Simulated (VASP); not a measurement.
# Si2Mo in VASP: single point with PBE

Aim: the single point of Si2Mo with PBE.

All numbers are computed with VASP 6.6.1; they aren't measurements. Logs are shortened: lines on timing, memory, paths and dates and some standing lists are left out, and cuts for length are marked.

### Step 1. The cell of the first run

The cell holds a slab with vacuum, 9 atoms: a = 3.217 Å, b = 3.217 Å, c = 24.474 Å, α = 90.00°, β = 90.00°, γ = 90.00°.

### Step 2. Single point, PBE

Input file INCAR:

```
ALGO = Normal
DIPOL = 0.5 0.5 0.500
EDIFF = 1E-6
ENCUT = 400
GGA = PE
GGA_COMPAT = F
IDIPOL = 3
ISIF = 2
ISMEAR = 1
LASPH = T
LCHARG = F
LDIPOL = T
LREAL = F
LWAVE = F
NBANDS = 43
NELM = 120
NELMDL = -8
PREC = Accurate
SIGMA = 0.1
```

Input file KPOINTS:

```
k-points
0
Gamma
  12 12 1
```

Input file POSCAR:

```
Si2Mo
1.0
    3.2165956257      0.0000000000      0.0000000000
    0.0000000000      3.2165956257      0.0000000000
    0.0000000000      0.0000000000     24.4739008599
Si Mo
6 3
Direct
    0.0000000000      0.0000000000      0.2903895013
    0.0000000000      1.0000000000      0.3929561353
    0.5000000000      0.5000000000      0.4464078875
    0.5000000000      0.5000000000      0.5535934620
    0.0000000000      0.0000000000      0.6070452595
    0.0000000000      0.0000000000      0.7096118343
    0.5000000000      0.5000000000      0.3401949138
    0.0000000000      0.0000000000      0.5000006497
    0.5000000000      0.5000000000      0.6598065365
```

Potentials or basis: VASP PAW PBE potentials, release 64 (Si, Mo_sv).

The run is started by

```console
$ cat potpaw_PBE.64/Si/POTCAR potpaw_PBE.64/Mo_sv/POTCAR > POTCAR
$ mpirun -np 1 vasp_std > vasp.out
```

OUTCAR:

```text
EDIFF = 1E-6
   ENCUT = 400
   GGA = PE
   ISIF = 2
   ISMEAR = 1
   LASPH = T
   LREAL = F
   NELM = 120
   NELMDL = -8
   PREC = Accurate

 ion  position               nearest neighbor table
   1  0.000  0.000  0.290-   2 2.51   7 2.58   7 2.58   7 2.58   7 2.58
   2  0.000  0.000  0.393-   1 2.51   7 2.62   7 2.62   7 2.62   7 2.62   8 2.62   3 2.62   3 2.62
                             3 2.62   3 2.62
   3  0.500  0.500  0.446-   7 2.60   4 2.62   2 2.62   2 2.62   2 2.62   2 2.62   8 2.63   8 2.63
                             8 2.63   8 2.63
   4  0.500  0.500  0.554-   9 2.60   3 2.62   5 2.62   5 2.62   5 2.62   5 2.62   8 2.63   8 2.63
                             8 2.63   8 2.63
   5  0.000  0.000  0.607-   6 2.51   9 2.62   9 2.62   9 2.62   9 2.62   8 2.62   4 2.62   4 2.62
                             4 2.62   4 2.62
   6  0.000  0.000  0.710-   5 2.51   9 2.58   9 2.58   9 2.58   9 2.58
   7  0.500  0.500  0.340-   1 2.58   1 2.58   1 2.58   1 2.58   3 2.60   2 2.62   2 2.62   2 2.62
                             2 2.62
   8  0.000  0.000  0.500-   2 2.62   5 2.62   3 2.63   3 2.63   3 2.63   3 2.63   4 2.63   4 2.63
                             4 2.63   4 2.63
   9  0.500  0.500  0.660-   6 2.58   6 2.58   6 2.58   6 2.58   4 2.60   5 2.62   5 2.62   5 2.62
                             5 2.62

  LATTYP: Found a simple tetragonal cell.
 ALAT       =     3.2165956257
 C/A-ratio  =     7.6086346274

  Lattice vectors:

 A1 = (   3.2165956257,   0.0000000000,   0.0000000000)
 A2 = (   0.0000000000,   3.2165956257,   0.0000000000)
 A3 = (   0.0000000000,   0.0000000000,  24.4739008599)

Analysis of symmetry for initial positions (statically):
=====================================================================
 Subroutine PRICEL returns:
 Original cell was already a primitive cell.

 Routine SETGRP: Setting up the symmetry group for a
 simple tetragonal supercell.

 Subroutine GETGRP returns: Found 16 space group operations
 (whereof 16 operations were pure point group operations)
 out of a pool of 16 trial point group operations.

The static configuration has the point symmetry D_4h.

Analysis of symmetry for dynamics (positions and initial velocities):
=====================================================================
 Subroutine PRICEL returns:
 Original cell was already a primitive cell.

 Routine SETGRP: Setting up the symmetry group for a
 simple tetragonal supercell.

 Subroutine GETGRP returns: Found 16 space group operations
 (whereof 16 operations were pure point group operations)
 out of a pool of 16 trial point group operations.

The dynamic configuration has the point symmetry D_4h.

 Subroutine INISYM returns: Found 16 space group operations
 (whereof 16 operations are pure point group operations),
 and found     1 'primitive' translations

----------------------------------------------------------------------------------------

                                     Primitive cell

  volume of cell :     253.2189

  direct lattice vectors                    reciprocal lattice vectors
     3.216595626  0.000000000  0.000000000     0.310887695  0.000000000  0.000000000
     0.000000000  3.216595626  0.000000000     0.000000000  0.310887695  0.000000000
     0.000000000  0.000000000 24.473900860     0.000000000  0.000000000  0.040859853

  length of vectors
     3.216595626  3.216595626 24.473900860     0.310887695  0.310887695  0.040859853

  position of ions in fractional coordinates (direct lattice)
     0.000000000  0.000000000  0.290389501
     0.000000000  0.000000000  0.392956135
     0.500000000  0.500000000  0.446407888
     0.500000000  0.500000000  0.553593462
     0.000000000  0.000000000  0.607045259
     0.000000000  0.000000000  0.709611834
     0.500000000  0.500000000  0.340194914
     0.000000000  0.000000000  0.500000650
     0.500000000  0.500000000  0.659806536

  ion indices of the primitive-cell ions
   primitive index   ion index
                 1           1
                 2           2
                 3           3
                 4           4
                 5           5
                 6           6
                 7           7
                 8           8
                 9           9

----------------------------------------------------------------------------------------

 KPOINTS: k-points

Automatic generation of k-mesh.
 Grid dimensions read from file:
 generate k-points for:   12   12    1

 Generating k-lattice:

  Cartesian coordinates                     Fractional coordinates (reciprocal lattice)
     0.025907308  0.000000000  0.000000000     0.083333333  0.000000000  0.000000000
     0.000000000  0.025907308  0.000000000     0.000000000  0.083333333  0.000000000
     0.000000000  0.000000000  0.040859853     0.000000000  0.000000000  1.000000000

  Length of vectors
     0.025907308  0.025907308  0.040859853

  Shift w.r.t. Gamma in fractional coordinates (k-lattice)
     0.000000000  0.000000000  0.000000000

 Subroutine IBZKPT returns following result:
 ===========================================

 Found     28 irreducible k-points:

 Following reciprocal coordinates:
            Coordinates               Weight
  0.000000  0.000000  0.000000      1.000000
  0.083333  0.000000  0.000000      4.000000
  0.166667  0.000000  0.000000      4.000000
  0.250000  0.000000  0.000000      4.000000
  0.333333  0.000000  0.000000      4.000000
  0.416667  0.000000  0.000000      4.000000
[... 16 lines left out ...]
  0.333333  0.333333  0.000000      4.000000
  0.416667  0.333333  0.000000      8.000000
 [... further k-points ...]
   k-points           NKPTS =     28   k-points in BZ     NKDIM =     28   number of bands    NBANDS=     43
   number of dos      NEDOS =    301   number of ions     NIONS =      9
   total plane-waves  NPLWV =  92160
   dimension x,y,z NGX =    24 NGY =   24 NGZ =  160
   dimension x,y,z NGXF=    48 NGYF=   48 NGZF=  320
   ions per type =               6   3
   NGX,Y,Z   is equivalent  to a cutoff of  12.40, 12.40, 10.87 a.u.
   NGXF,Y,Z  is equivalent  to a cutoff of  24.81, 24.81, 21.74 a.u.
 SYSTEM =  unknown system
   PREC   = accura    normal or accurate (medium, high low for compatibility)
   ISTART =      0    job   : 0-new  1-cont  2-samecut
   ICHARG =      2    charge: 1-file 2-atom 10-const
   ISPIN  =      1    spin polarized calculation?
   LNONCOLLINEAR =      F non collinear calculations
   LSORBIT =      F    spin-orbit coupling
   LASPH  =      T    aspherical Exc in radial PAW
   ENCUT  =  400.0 eV  29.40 Ry    5.42 a.u.   5.25  5.25 39.91*2*pi/ulx,y,z
   NELM   =    120;   NELMIN=  2; NELMDL= -8     # of ELM steps
   EDIFF  = 0.1E-05   stopping-criterion for ELM
   LREAL  =      F    real-space projection
[... 7 lines left out ...]
   TEBEG  =    0.0;   TEEND  =   0.0 temperature during run
   PSTRESS=    0.0 pullay stress
   NELECT =      66.0000    total number of electrons
   NUPDOWN=      -1.0000    fix difference up-down
   EMIN   =  10.00;   EMAX   =-10.00  energy-range for DOS
   EFERMI =   0.00;   METHOD = LEGACY
   ISMEAR =     1;   SIGMA  =   0.10  broadening in eV -4-tet -1-fermi 0-gaus
   EFERMI_NEDOS =   21; number of points for ismear=-14 and -15
   IALGO  =     38    algorithm
   IMIX   =      4    mixing-type and parameters
     AMIX     =   0.40;   BMIX     =  1.00
     AMIX_MAG =   1.60;   BMIX_MAG =  1.00
  volume/ion in A,a.u.               =      28.14       189.87
  Fermi-wavevector in a.u.,A,eV,Ry     =   1.045741  1.976164 14.878978  1.093574
  Thomas-Fermi vector in A             =   2.180549
   LORBIT       =      0    0 simple, 1 ext, 2 COOP (PROOUT), +10 PAW based schemes
   GGA     = PE    functional components
   LHFCALC =     F    Hartree Fock is set to
   AEXX    =    0.0000 exact exchange contribution
   IVDW    =     0    specifies the selected vdW correction
   LEPSILON=     F    determine dielectric tensor
   LRPA    =     F    only Hartree local field effects (RPA)
 non-spin polarized calculation
 Methfessel and Paxton  Order N= 1 SIGMA  =   0.10
  energy-cutoff  :      400.00
  volume of cell :      253.22
 maximum number of plane-waves:      4656
 NGX is ok and might be reduce to    24
   NGX = 11   NGY = 11   NGZ = 79

 number of electron      66.0000013 magnetization

 dipolmoment           0.000000      0.000000     -0.001010 electrons x Angstroem

 Free energy of the ion-electron system (eV)
  ---------------------------------------------------
  ext. energy  EPLUGINS =         0.00000000
  ---------------------------------------------------
  free energy    TOTEN  =       -66.79147469 eV

  energy without entropy =      -66.79429259  energy(sigma->0) =      -66.79241399

 E-fermi :   3.4755     XC(G=0):  -6.7836

 val. band max:        3.4499269087   @ k =   0.5000   0.1667   0.0000
 cond. band min:       3.4976884752   @ k =   0.5000   0.0000   0.0000
 fundamental gap:      0.0477615666
 Fermi energy:         3.4754795499

 k-point     1 :       0.0000    0.0000    0.0000
  band No.  band energies     occupation
      1     -57.0759      2.00000
      2     -57.0641      2.00000
      3     -57.0496      2.00000
      4     -31.2110      2.00000
      5     -31.1945      2.00000
      6     -31.1833      2.00000
[... 35 lines left out ...]
     42       6.6837      0.00000
     43       7.2671      0.00000

 k-point     2 :       0.0833    0.0000    0.0000
  band No.  band energies     occupation
      1     -57.0747      2.00000
      2     -57.0630      2.00000
      3     -57.0485      2.00000
      4     -31.2088      2.00000
      5     -31.1930      2.00000
      6     -31.1925      2.00000
[... 1004 lines left out ...]
 k-point    24 :       0.4167    0.3333    0.0000
  band No.  band energies     occupation
      1     -57.0472      2.00000
      2     -57.0355      2.00000
      3     -57.0214      2.00000
      4     -31.3773      2.00000
      5     -31.3656      2.00000
      6     -31.3288      2.00000
[... 35 lines left out ...]
     42       6.9030      0.00000
     43       7.4067      0.00000

 [... further k-points ...]

------------------------ aborting loop because EDIFF is reached ----------------------------------------

 vacuum level on the upper side and lower side of the slab       (xc-potential included)        -0.207        -0.190

  FORCE on cell =-STRESS in cart. coord.  units (eV):
  Direction    XX          YY          ZZ          XY          YZ          ZX
  --------------------------------------------------------------------------------------
  -------------------------------------------------------------------------------------
  Total       -0.0717013     -0.0717013     -0.2653952      0.0000000      0.0000000      0.0000000
  in kB       -0.4536715     -0.4536715     -1.6792194      0.0000000      0.0000000      0.0000000
  external PRESSURE =      -0.8621875 kB  Pullay stress =       0.0000000 kB

 VOLUME and BASIS-vectors are now :
 -----------------------------------------------------------------------------
  energy-cutoff  :      400.00
  volume of cell :      253.22
      direct lattice vectors                 reciprocal lattice vectors
     3.216595626  0.000000000  0.000000000     0.310887695  0.000000000  0.000000000
     0.000000000  3.216595626  0.000000000     0.000000000  0.310887695  0.000000000
     0.000000000  0.000000000 24.473900860     0.000000000  0.000000000  0.040859853

 POSITION                                       TOTAL-FORCE (eV/Angst)
 -----------------------------------------------------------------------------------
      0.00000      0.00000      7.10696        -0.000000      0.000000     -0.007580
      0.00000      0.00000      9.61717        -0.000000     -0.000000      0.003073
      1.60830      1.60830     10.92534         0.000000     -0.000000     -0.005567
      1.60830      1.60830     13.54859        -0.000000     -0.000000      0.005567
      0.00000      0.00000     14.85677         0.000000     -0.000000     -0.003073
      0.00000      0.00000     17.36697         0.000000      0.000000      0.007580
      1.60830      1.60830      8.32590        -0.000000      0.000000      0.002037
      0.00000      0.00000     12.23697        -0.000000      0.000000     -0.000000
      1.60830      1.60830     16.14804        -0.000000      0.000000     -0.002037
 -----------------------------------------------------------------------------------
    total drift:                                0.000000     -0.000000     -0.198153

  FREE ENERGIE OF THE ION-ELECTRON SYSTEM (eV)
  ---------------------------------------------------
  free  energy   TOTEN  =       -66.7914746851 eV

  energy  without entropy=      -66.7942925850  energy(sigma->0) =      -66.79241399

 vacuum level on the upper side and lower side of the slab         7.811         7.830
```

Wall time 6.5 min (1 thread of Intel Xeon 8481C, shared host); peak memory 0.37 GiB.

Results:

```yaml
Free_energy: -66.7915 eV
Largest_force: 0.008 eV/Å
Band_gap_on_the_k_mesh: zero (bands 33 and 34 overlap by 0.82 eV)
```

Forces in eV/Å, atoms in the order of the input:
```
Si   0.000  0.000 -0.008
Si   0.000  0.000  0.003
Si   0.000  0.000 -0.006
Si   0.000  0.000  0.006
Si   0.000  0.000 -0.003
Si   0.000  0.000  0.008
Mo   0.000  0.000  0.002
Mo   0.000  0.000  0.000
Mo   0.000  0.000 -0.002
```

Levels at points of the mesh, in eV from the Fermi level:
```csv
k point,band 30,band 31,band 32,band 33,band 34,band 35,band 36,band 37
"(0.00, 0.00, 0.00)",-0.56,0.48,0.50,0.66,0.67,0.67,1.09,1.32
"(0.50, 0.00, 0.00)",-1.68,-0.42,-0.28,-0.18,-0.16,0.02,2.26,2.32
"(0.50, 0.50, 0.00)",-1.89,-1.32,-1.32,-1.22,0.18,1.46,2.09,2.40
```

The gap in the log of VASP goes by the Fermi energy; the results here count the filled bands.